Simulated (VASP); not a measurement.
# WSe2 in VASP: single point with PBEsol

Aim: the single point of WSe2 with PBEsol.

Program: VASP 6.6.1. These are calculated values, not measurements. Logs are shortened: lines on timing, memory, paths and dates and some standing lists are left out, and cuts for length are marked.

**1. The cell of the first run**

The cell holds a slab with vacuum, 3 atoms: a = 3.238 Å, b = 3.238 Å, c = 21.560 Å, α = 90.00°, β = 90.00°, γ = 120.00°.

**2. Single point, PBEsol**

Contents of INCAR:

```
SYSTEM = WSe2
PREC = Accurate ; ENCUT = 400
EDIFF = 1E-6 ; ISMEAR = 0
SIGMA = 0.04 ; LREAL = .False.
LASPH = .True. ; NELM = 120
ALGO = Normal ; ISIF = 2
LWAVE = .False. ; LCHARG = .False.
LDIPOL = .True. ; IDIPOL = 3
DIPOL = 0.5 0.5 0.424 ; GGA = PS
NBANDS = 20 ; GGA_COMPAT = .False.
NELMDL = -8
```

Contents of KPOINTS:

```
Automatic mesh
0
Gamma
  12 12 1
  0 0 0
```

Contents of POSCAR:

```
WSe2
1.0
    3.2384901340      0.0000000000      0.0000000000
   -1.6192450670      2.8046147259      0.0000000000
    0.0000000000      0.0000000000     21.5600000000
Se W
2 1
Direct
    0.6666666667      0.3333333333      0.3460095306
    0.6666666667      0.3333333333      0.5025025657
    0.3333333333      0.6666666667      0.4242550068
```

Potentials or basis: VASP PAW PBE potentials, release 64 (Se, W_sv).

On the command line:

```bash
$ cat potpaw_PBE.64/Se/POTCAR potpaw_PBE.64/W_sv/POTCAR > POTCAR
$ mpirun -np 1 vasp_std > vasp.out
```

OUTCAR:

```text
SYSTEM = WSe2
   PREC = Accurate
   ENCUT = 400
   EDIFF = 1E-6
   ISMEAR = 0
   LREAL = .False.
   LASPH = .True.
   NELM = 120
   ISIF = 2
   GGA = PS
   NELMDL = -8

 ion  position               nearest neighbor table
   1  0.667  0.333  0.346-   3 2.52   3 2.52   3 2.52
   2  0.667  0.333  0.503-   3 2.52   3 2.52   3 2.52
   3  0.333  0.667  0.424-   1 2.52   1 2.52   1 2.52   2 2.52   2 2.52   2 2.52

  LATTYP: Found a hexagonal cell.
 ALAT       =     3.2384901340
 C/A-ratio  =     6.6574234004

  Lattice vectors:

 A1 = (   3.2384901340,   0.0000000000,   0.0000000000)
 A2 = (  -1.6192450670,   2.8046147259,   0.0000000000)
 A3 = (   0.0000000000,   0.0000000000,  21.5600000000)

Analysis of symmetry for initial positions (statically):
=====================================================================
 Subroutine PRICEL returns:
 Original cell was already a primitive cell.

 Routine SETGRP: Setting up the symmetry group for a
 hexagonal supercell.

 Subroutine GETGRP returns: Found 12 space group operations
 (whereof  6 operations were pure point group operations)
 out of a pool of 24 trial point group operations.

The static configuration has the point symmetry C_3v.
 The point group associated with its full space group is D_3h.

Analysis of symmetry for dynamics (positions and initial velocities):
=====================================================================
 Subroutine PRICEL returns:
 Original cell was already a primitive cell.

 Routine SETGRP: Setting up the symmetry group for a
 hexagonal supercell.

 Subroutine GETGRP returns: Found 12 space group operations
 (whereof  6 operations were pure point group operations)
 out of a pool of 24 trial point group operations.

The dynamic configuration has the point symmetry C_3v.
 The point group associated with its full space group is D_3h.

 Subroutine INISYM returns: Found 12 space group operations
 (whereof  6 operations are pure point group operations),
 and found     1 'primitive' translations

----------------------------------------------------------------------------------------

                                     Primitive cell

  volume of cell :     195.8234

  direct lattice vectors                    reciprocal lattice vectors
     3.238490134  0.000000000  0.000000000     0.308785872  0.178277606  0.000000000
    -1.619245067  2.804614726  0.000000000     0.000000000  0.356555213  0.000000000
[... 86 lines left out ...]
   NFREE  =      0    steps in history (QN), initial steepest desc. (CG)
   ISIF   =      2    stress and relaxation
   ISYM   =      2    0-nonsym 1-usesym 2-fastsym
   POTIM  = 0.5000    time-step for ionic-motion
   TEBEG  =    0.0;   TEEND  =   0.0 temperature during run
   PSTRESS=    0.0 pullay stress
   NELECT =      26.0000    total number of electrons
   NUPDOWN=      -1.0000    fix difference up-down
   EMIN   =  10.00;   EMAX   =-10.00  energy-range for DOS
   EFERMI =   0.00;   METHOD = LEGACY
   ISMEAR =     0;   SIGMA  =   0.04  broadening in eV -4-tet -1-fermi 0-gaus
   EFERMI_NEDOS =   21; number of points for ismear=-14 and -15
   IALGO  =     38    algorithm
   IMIX   =      4    mixing-type and parameters
     AMIX     =   0.40;   BMIX     =  1.00
     AMIX_MAG =   1.60;   BMIX_MAG =  1.00
  volume/ion in A,a.u.               =      65.27       440.49
  Fermi-wavevector in a.u.,A,eV,Ry     =   0.835176  1.578253  9.490311  0.697518
  Thomas-Fermi vector in A             =   1.948690
   LORBIT       =      0    0 simple, 1 ext, 2 COOP (PROOUT), +10 PAW based schemes
   GGA     = PS    functional components
   LHFCALC =     F    Hartree Fock is set to
   AEXX    =    0.0000 exact exchange contribution
   IVDW    =     0    specifies the selected vdW correction
   LEPSILON=     F    determine dielectric tensor
   LRPA    =     F    only Hartree local field effects (RPA)
 non-spin polarized calculation
 Gauss-broadening in eV      SIGMA  =   0.04
  energy-cutoff  :      400.00
  volume of cell :      195.82
 maximum number of plane-waves:      3583
 NGX is ok and might be reduce to    24
   NGX = 11   NGY = 11   NGZ = 71

 dipolmoment           0.000000      0.000000      0.000020 electrons x Angstroem

 number of electron      26.0000002 magnetization

 dipolmoment           0.000000      0.000000     -0.000319 electrons x Angstroem

 Free energy of the ion-electron system (eV)
  ---------------------------------------------------
  ext. energy  EPLUGINS =         0.00000000
  ---------------------------------------------------
  free energy    TOTEN  =       -23.22432964 eV

  energy without entropy =      -23.22432964  energy(sigma->0) =      -23.22432964

 E-fermi :  -1.5159     XC(G=0):  -3.8235

 val. band max:       -1.7064332105   @ k =   0.3333   0.3333   0.0000
 cond. band min:      -0.0806329257   @ k =   0.1667   0.1667   0.0000
 fundamental gap:      1.6258002848
 Fermi energy:        -1.5158932335

 k-point     1 :       0.0000    0.0000    0.0000
  band No.  band energies     occupation
      1     -75.6206      2.00000
      2     -39.9085      2.00000
      3     -39.7228      2.00000
      4     -39.7228      2.00000
      5     -16.6980      2.00000
      6     -15.4173      2.00000
[... 426 lines left out ...]
     19       4.9224      0.00000
     20       7.0010      0.00000

------------------------ aborting loop because EDIFF is reached ----------------------------------------

 vacuum level on the upper side and lower side of the slab       (xc-potential included)        -0.185        -0.179

  FORCE on cell =-STRESS in cart. coord.  units (eV):
  Direction    XX          YY          ZZ          XY          YZ          ZX
  --------------------------------------------------------------------------------------
  -------------------------------------------------------------------------------------
  Total        0.9544202      0.9544202      0.0636719      0.0000000     -0.0000000      0.0000000
  in kB        7.8088241      7.8088241      0.5209474      0.0000000     -0.0000000      0.0000000
  external PRESSURE =       5.3795319 kB  Pullay stress =       0.0000000 kB

 VOLUME and BASIS-vectors are now :
 -----------------------------------------------------------------------------
  energy-cutoff  :      400.00
  volume of cell :      195.82
      direct lattice vectors                 reciprocal lattice vectors
     3.238490134  0.000000000  0.000000000     0.308785872  0.178277606  0.000000000
    -1.619245067  2.804614726  0.000000000     0.000000000  0.356555213  0.000000000
     0.000000000  0.000000000 21.560000000     0.000000000  0.000000000  0.046382189

 POSITION                                       TOTAL-FORCE (eV/Angst)
 -----------------------------------------------------------------------------------
      1.61925      0.93487      7.45997        -0.000000      0.000000     -0.027084
      1.61925      0.93487     10.83396        -0.000000      0.000000      0.027084
     -0.00000      1.86974      9.14694         0.000000     -0.000000      0.000000
 -----------------------------------------------------------------------------------
    total drift:                                0.000000     -0.000000     -0.036095

  FREE ENERGIE OF THE ION-ELECTRON SYSTEM (eV)
  ---------------------------------------------------
  free  energy   TOTEN  =       -23.2243296389 eV

  energy  without entropy=      -23.2243296389  energy(sigma->0) =      -23.22432964

 vacuum level on the upper side and lower side of the slab         3.208         3.214
```

Wall time 67 s (1 thread of Intel Xeon Platinum 8375C at 2.90GHz (Ice Lake), shared host); peak memory 0.27 GiB.

What came out:

- Free energy: -23.2243 eV
- Largest force: 0.027 eV/Å
- Band gap on the k mesh: 1.63 eV (least direct gap 1.83 eV)

Forces on the atoms (eV/Å):
```
Se   0.000  0.000 -0.027
Se   0.000  0.000  0.027
W    0.000  0.000  0.000
```

Caveat: the PAW data sets were made with another functional, which shifts forces and pressure a little; spin-orbit coupling is left out, which moves the levels of the heavy elements.
